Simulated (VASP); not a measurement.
# GaN (Amm2) in VASP: single point with PBE

Aim: the single point of GaN with PBE.

All numbers are computed with VASP 6.6.1; they aren't measurements. Logs are shortened: lines on timing, memory, paths and dates and some standing lists are left out, and cuts for length are marked.

**1. The cell of the first run**

The structure is orthorhombic, space group Amm2 (No. 38). Conventional cell: a = 3.218 Å, b = 22.298 Å, c = 5.243 Å, α = 90.00°, β = 90.00°, γ = 90.00°. Within 2.6 Å of Ga (site symmetry m) lie 4 N at 1.97 to 1.98 Å. Within 2.5 Å of Ga (site symmetry m) lie 1 Ga at 1.86 Å and 3 N at 1.97 to 1.98 Å. Ga (site symmetry m) has 4 N at 1.97 to 1.98 Å within 2.6 Å. Ga (site symmetry m) has 4 N at 1.97 to 1.98 Å within 2.6 Å. N (site symmetry m) has 4 Ga at 1.97 to 1.98 Å within 2.6 Å. N (site symmetry m) has 1 N at 1.86 Å and 3 Ga at 1.97 to 1.98 Å within 2.5 Å. N (site symmetry m) has 4 Ga at 1.97 to 1.98 Å within 2.6 Å. N (site symmetry m) has 4 Ga at 1.97 to 1.98 Å within 2.6 Å.

**2. Single point, PBE**

Contents of INCAR:

```
SYSTEM = GaN
  PREC = Accurate
  ENCUT = 520
  EDIFF = 1E-7
  ISMEAR = 0
  SIGMA = 0.05
  LREAL = Auto
  LASPH = .TRUE.
  NELM = 100
  ALGO = Normal
  ISIF = 2
  LWAVE = .FALSE.
  LCHARG = .FALSE.
  GGA = PE
  NBANDS = 86
  ISYM = 0
```

Contents of KPOINTS:

```
regular mesh
0
G
  8 5 3
  0 0 0
```

Contents of POSCAR:

```
GaN
1.0
    1.6092144556     -2.7872411973      0.0000000000
    0.0000000000      0.0000000000     -5.2430304416
    9.6552867333      5.5744823947     -2.6215152208
Ga N
8 8
Direct
    0.5000000000     -0.4157983536      0.8333333333
    1.0000000000     -0.0407983536      0.0833333333
    0.5000000000     -0.1657983536      0.3333333333
    0.0000000000     -0.2907983536      0.5833333333
    1.0000000000      0.0425349797      0.9166666667
    0.5000000000      0.4175349797      0.1666666667
    1.0000000000      0.2925349797      0.4166666667
    0.5000000000      0.1675349797      0.6666666667
    0.5000000000      0.2074650204      0.8333333333
    1.0000000000      0.5824650204      0.0833333333
    0.5000000000      0.4574650204      0.3333333333
    0.0000000000      0.3324650203      0.5833333333
    1.0000000000     -0.3342016464      0.9166666667
    0.5000000000      0.0407983537      0.1666666667
    1.0000000000     -0.0842016463      0.4166666667
    0.5000000000     -0.2092016463      0.6666666667
```

Potentials or basis: VASP PAW PBE potentials, release 64 (Ga_d, N).

Run with:

```bash
$ cat potpaw_PBE.64/Ga_d/POTCAR potpaw_PBE.64/N/POTCAR > POTCAR
$ mpirun -np 1 vasp_std > vasp.out
```

OUTCAR:

```text
SYSTEM = GaN
   PREC = Accurate
   ENCUT = 520
   EDIFF = 1E-7
   ISMEAR = 0
   LREAL = Auto
   LASPH = .TRUE.
   NELM = 100
   ISIF = 2
   GGA = PE
   ISYM = 0

 ion  position               nearest neighbor table
   1  0.500  0.584  0.833-  16 1.97  13 1.97  13 1.97   9 1.98
   2  0.000  0.959  0.083-   5 1.86  14 1.97  14 1.97  10 1.98
   3  0.500  0.834  0.333-  14 1.97  15 1.97  15 1.97  11 1.98
   4  0.000  0.709  0.583-  15 1.97  16 1.97  16 1.97  12 1.98
   5  0.000  0.043  0.917-   2 1.86   9 1.97   9 1.97  13 1.98
   6  0.500  0.418  0.167-  11 1.97  10 1.97  10 1.97  14 1.98
   7  0.000  0.293  0.417-  12 1.97  11 1.97  11 1.97  15 1.98
   8  0.500  0.168  0.667-   9 1.97  12 1.97  12 1.97  16 1.98
   9  0.500  0.207  0.833-   8 1.97   5 1.97   5 1.97   1 1.98
  10  0.000  0.582  0.083-   6 1.97   6 1.97   2 1.98
  11  0.500  0.457  0.333-   6 1.97   7 1.97   7 1.97   3 1.98
  12  0.000  0.332  0.583-   7 1.97   8 1.97   8 1.97   4 1.98
  13  0.000  0.666  0.917-   1 1.97   1 1.97   5 1.98
  14  0.500  0.041  0.167-   3 1.97   2 1.97   2 1.97   6 1.98
  15  0.000  0.916  0.417-   4 1.97   3 1.97   3 1.97   7 1.98
  16  0.500  0.791  0.667-   1 1.97   4 1.97   4 1.97   8 1.98

IMPORTANT INFORMATION: All symmetrisations will be switched off!
NOSYMM: (Re-)initialisation of all symmetry stuff for point group C_1.

----------------------------------------------------------------------------------------

                                     Primitive cell

  volume of cell :     188.1312

  direct lattice vectors                    reciprocal lattice vectors
     1.609214456 -2.787241197  0.000000000     0.155355303 -0.269083279  0.000000000
     0.000000000  0.000000000 -5.243030442    -0.038838826 -0.022423607 -0.190729390
     9.655286733  5.574482395 -2.621515221     0.077677652  0.044847213  0.000000000

  length of vectors
     3.218428911  5.243030442 11.453023964     0.310710607  0.195931041  0.089694426

  position of ions in fractional coordinates (direct lattice)
     0.500000000  0.584201646  0.833333333
     0.000000000  0.959201646  0.083333333
     0.500000000  0.834201646  0.333333333
     0.000000000  0.709201646  0.583333333
     0.000000000  0.042534980  0.916666667
     0.500000000  0.417534980  0.166666667
[... 8 lines left out ...]
     0.000000000  0.915798354  0.416666667
     0.500000000  0.790798354  0.666666667

  ion indices of the primitive-cell ions
   primitive index   ion index
                 1           1
                 2           2
                 3           3
                 4           4
                 5           5
                 6           6
[... 8 lines left out ...]
                15          15
                16          16

----------------------------------------------------------------------------------------

 KPOINTS: regular mesh

Automatic generation of k-mesh.
 Grid dimensions read from file:
 generate k-points for:    8    5    3

 Generating k-lattice:

  Cartesian coordinates                     Fractional coordinates (reciprocal lattice)
     0.019419413 -0.033635410  0.000000000     0.125000000  0.000000000  0.000000000
    -0.007767765 -0.004484721 -0.038145878     0.000000000  0.200000000  0.000000000
     0.025892551  0.014949071  0.000000000     0.000000000  0.000000000  0.333333333

  Length of vectors
     0.038838826  0.039186208  0.029898142

  Shift w.r.t. Gamma in fractional coordinates (k-lattice)
     0.000000000  0.000000000  0.000000000

 -----------------------------------------------------------------------------
|                                                                             |
|           W    W    AA    RRRRR   N    N  II  N    N   GGGG   !!!           |
|           W    W   A  A   R    R  NN   N  II  NN   N  G    G  !!!           |
|           W    W  A    A  R    R  N N  N  II  N N  N  G       !!!           |
|           W WW W  AAAAAA  RRRRR   N  N N  II  N  N N  G  GGG   !            |
|           WW  WW  A    A  R   R   N   NN  II  N   NN  G    G                |
|           W    W  A    A  R    R  N    N  II  N    N   GGGG   !!!           |
|                                                                             |
|     Your reciprocal lattice and k-lattice belong to different lattice       |
|     classes:                                                                |
|                                                                             |
|        The reciprocal lattice is base centered orthorhombic,                |
|        whereas your k-lattice is simple monoclinic.                         |
|                                                                             |
|     Results are often still useful ...                                      |
|                                                                             |
 -----------------------------------------------------------------------------

 WARNING: IBZKPT: internal override: KBLOWUP is changed to .FALSE.
      ... skipping the blow-up phase ...

 Subroutine IBZKPT returns following result:
 ===========================================

 Found     61 irreducible k-points:

 Following reciprocal coordinates:
            Coordinates               Weight
  0.000000  0.000000  0.000000      1.000000
  0.125000  0.000000  0.000000      2.000000
  0.250000  0.000000  0.000000      2.000000
  0.375000  0.000000  0.000000      2.000000
  0.500000  0.000000  0.000000      1.000000
  0.000000  0.200000  0.000000      2.000000
[... 16 lines left out ...]
  0.125000  0.000000  0.333333      2.000000
  0.250000  0.000000  0.333333      2.000000
 [... further k-points ...]
   k-points           NKPTS =     61   k-points in BZ     NKDIM =     61   number of bands    NBANDS=     86
   number of dos      NEDOS =    301   number of ions     NIONS =     16
   total plane-waves  NPLWV =  86400
   dimension x,y,z NGX =    24 NGY =   40 NGZ =   90
   dimension x,y,z NGXF=    48 NGYF=   80 NGZF=  180
   ions per type =               8   8
   NGX,Y,Z   is equivalent  to a cutoff of  12.40, 12.68, 13.06 a.u.
   NGXF,Y,Z  is equivalent  to a cutoff of  24.79, 25.37, 26.13 a.u.
 SYSTEM =  GaN
   PREC   = accura    normal or accurate (medium, high low for compatibility)
   ISTART =      0    job   : 0-new  1-cont  2-samecut
   ICHARG =      2    charge: 1-file 2-atom 10-const
   ISPIN  =      1    spin polarized calculation?
   LNONCOLLINEAR =      F non collinear calculations
   LSORBIT =      F    spin-orbit coupling
   LASPH  =      T    aspherical Exc in radial PAW
   ENCUT  =  520.0 eV  38.22 Ry    6.18 a.u.   5.98  9.75 21.30*2*pi/ulx,y,z
   NELM   =    100;   NELMIN=  2; NELMDL= -5     # of ELM steps
   EDIFF  = 0.1E-06   stopping-criterion for ELM
   LREAL  =      T    real-space projection
   EDIFFG = 0.1E-05   stopping-criterion for IOM
   NSW    =      0    number of steps for IOM
   IBRION =     -1    ionic relax: 0-MD 1-quasi-New 2-CG
   NFREE  =      0    steps in history (QN), initial steepest desc. (CG)
   ISIF   =      2    stress and relaxation
   ISYM   =      0    0-nonsym 1-usesym 2-fastsym
   POTIM  = 0.5000    time-step for ionic-motion
   TEBEG  =    0.0;   TEEND  =   0.0 temperature during run
   PSTRESS=    0.0 pullay stress
   NELECT =     144.0000    total number of electrons
   NUPDOWN=      -1.0000    fix difference up-down
   EMIN   =  10.00;   EMAX   =-10.00  energy-range for DOS
   EFERMI =   0.00;   METHOD = LEGACY
   ISMEAR =     0;   SIGMA  =   0.05  broadening in eV -4-tet -1-fermi 0-gaus
   EFERMI_NEDOS =   21; number of points for ismear=-14 and -15
   IALGO  =     38    algorithm
   IMIX   =      4    mixing-type and parameters
     AMIX     =   0.40;   BMIX     =  1.00
     AMIX_MAG =   1.60;   BMIX_MAG =  1.00
  volume/ion in A,a.u.               =      11.76        79.35
  Fermi-wavevector in a.u.,A,eV,Ry     =   1.497529  2.829920 30.512351  2.242595
  Thomas-Fermi vector in A             =   2.609406
   LORBIT       =      0    0 simple, 1 ext, 2 COOP (PROOUT), +10 PAW based schemes
   GGA     = PE    functional components
   LHFCALC =     F    Hartree Fock is set to
   AEXX    =    0.0000 exact exchange contribution
   IVDW    =     0    specifies the selected vdW correction
   LEPSILON=     F    determine dielectric tensor
   LRPA    =     F    only Hartree local field effects (RPA)
 non-spin polarized calculation
 Gauss-broadening in eV      SIGMA  =   0.05
  energy-cutoff  :      520.00
  volume of cell :      188.13
 maximum number of plane-waves:      5108
   NGX = 11   NGY = 19   NGZ = 43

 number of electron     143.9999961 magnetization

 Free energy of the ion-electron system (eV)
  ---------------------------------------------------
  ext. energy  EPLUGINS =         0.00000000
  ---------------------------------------------------
  free energy    TOTEN  =       -90.68665821 eV

  energy without entropy =      -90.68665821  energy(sigma->0) =      -90.68665821

 E-fermi :   6.2770     XC(G=0): -11.5026

 val. band max:        6.0419223919   @ k =  -0.1250  -0.4000   0.3333
 cond. band min:       6.5127980883   @ k =   0.0000   0.0000   0.3333
 fundamental gap:      0.4708756964
 Fermi energy:         6.2769526775

 k-point     1 :       0.0000    0.0000    0.0000
  band No.  band energies     occupation
      1     -11.2374      2.00000
      2     -10.6128      2.00000
      3     -10.3293      2.00000
      4      -9.9527      2.00000
      5      -9.9207      2.00000
      6      -9.8252      2.00000
[... 76 lines left out ...]
     83      11.7455      0.00000
     84      13.0860      0.00000

 k-point     2 :       0.1250    0.0000    0.0000
  band No.  band energies     occupation
      1     -11.1636      2.00000
      2     -10.5358      2.00000
      3     -10.2759      2.00000
      4      -9.9294      2.00000
      5      -9.9143      2.00000
      6      -9.8077      2.00000
[... 1903 lines left out ...]
     83      11.9852      0.00000
     84      12.5111      0.00000

 k-point    24 :       0.2500    0.0000    0.3333
  band No.  band energies     occupation
      1     -10.9903      2.00000
      2     -10.3587      2.00000
      3     -10.1536      2.00000
      4      -9.9099      2.00000
      5      -9.8821      2.00000
      6      -9.7680      2.00000
[... 76 lines left out ...]
     83      12.4268      0.00000
     84      12.5510      0.00000

 [... further k-points ...]

 [bands above 84 left out]

------------------------ aborting loop because EDIFF is reached ----------------------------------------

  FORCE on cell =-STRESS in cart. coord.  units (eV):
  Direction    XX          YY          ZZ          XY          YZ          ZX
  --------------------------------------------------------------------------------------
  -------------------------------------------------------------------------------------
  Total       17.9002204      8.6142052      6.3288548      8.0419205      0.0005946      0.0010255
  in kB      152.4432212     73.3609508     53.8982752     68.4872162      0.0050635      0.0087330
  external PRESSURE =      93.2341491 kB  Pullay stress =       0.0000000 kB

 VOLUME and BASIS-vectors are now :
 -----------------------------------------------------------------------------
  energy-cutoff  :      520.00
  volume of cell :      188.13
      direct lattice vectors                 reciprocal lattice vectors
     1.609214456 -2.787241197  0.000000000     0.155355303 -0.269083279  0.000000000
     0.000000000  0.000000000 -5.243030442    -0.038838826 -0.022423607 -0.190729390
     9.655286733  5.574482395 -2.621515221     0.077677652  0.044847213  0.000000000

 POSITION                                       TOTAL-FORCE (eV/Angst)
 -----------------------------------------------------------------------------------
      8.85068      3.25178     -5.24758         0.445098      0.256979      0.979226
      0.80461      0.46454     -5.24758        11.018236      6.361383     -1.360509
      4.02304      0.46454     -5.24758        -0.275373     -0.158987     -0.344053
      5.63225      3.25178     -5.24758        -0.127045     -0.073351      0.166144
      8.85068      5.10994     -2.62607       -11.019510     -6.362120     -1.360683
      2.41382     -0.46454     -2.62607        -0.444522     -0.256643      0.980140
[... 8 lines left out ...]
      4.02304      2.32270     -5.89386         0.291237      0.168146     -0.002867
      7.24147      2.32270     -5.89386         0.312203      0.180250     -0.082282
 -----------------------------------------------------------------------------------
    total drift:                               -0.001898     -0.001095     -0.008195

  FREE ENERGIE OF THE ION-ELECTRON SYSTEM (eV)
  ---------------------------------------------------
  free  energy   TOTEN  =       -90.6866582091 eV

  energy  without entropy=      -90.6866582091  energy(sigma->0) =      -90.68665821
```

Wall time 31 min (1 thread of Intel Xeon Platinum 8375C at 2.90GHz (Ice Lake), shared host); peak memory 0.67 GiB.

What came out:

```yaml
Free_energy: -90.6867 eV
Pressure: 9.3 GPa
Largest_force: 12.797 eV/Å
Band_gap_on_the_k_mesh: 0.47 eV, indirect (least direct gap 0.83 eV)
```

Forces on the atoms (eV/Å):
```
Ga    0.445   0.257   0.979
Ga   11.018   6.361  -1.361
Ga   -0.275  -0.159  -0.344
Ga   -0.127  -0.073   0.166
Ga  -11.020  -6.362  -1.361
Ga   -0.445  -0.257   0.980
Ga    0.125   0.072   0.166
Ga    0.276   0.159  -0.343
N    -1.318  -0.761   0.019
N    -1.232  -0.712   0.625
N    -0.312  -0.180  -0.082
N    -0.291  -0.168  -0.002
N     1.233   0.712   0.625
N     1.318   0.761   0.018
N     0.291   0.168  -0.003
N     0.312   0.180  -0.082
```

Stress tensor (GPa, compression positive):
```
15.24  6.85  0.00
 6.85  7.34  0.00
 0.00  0.00  5.39
```

Caveat: forces of over 1 eV/Å act on the atoms, so gaps and moduli don't describe the material at rest. A k mesh can miss the band edges.
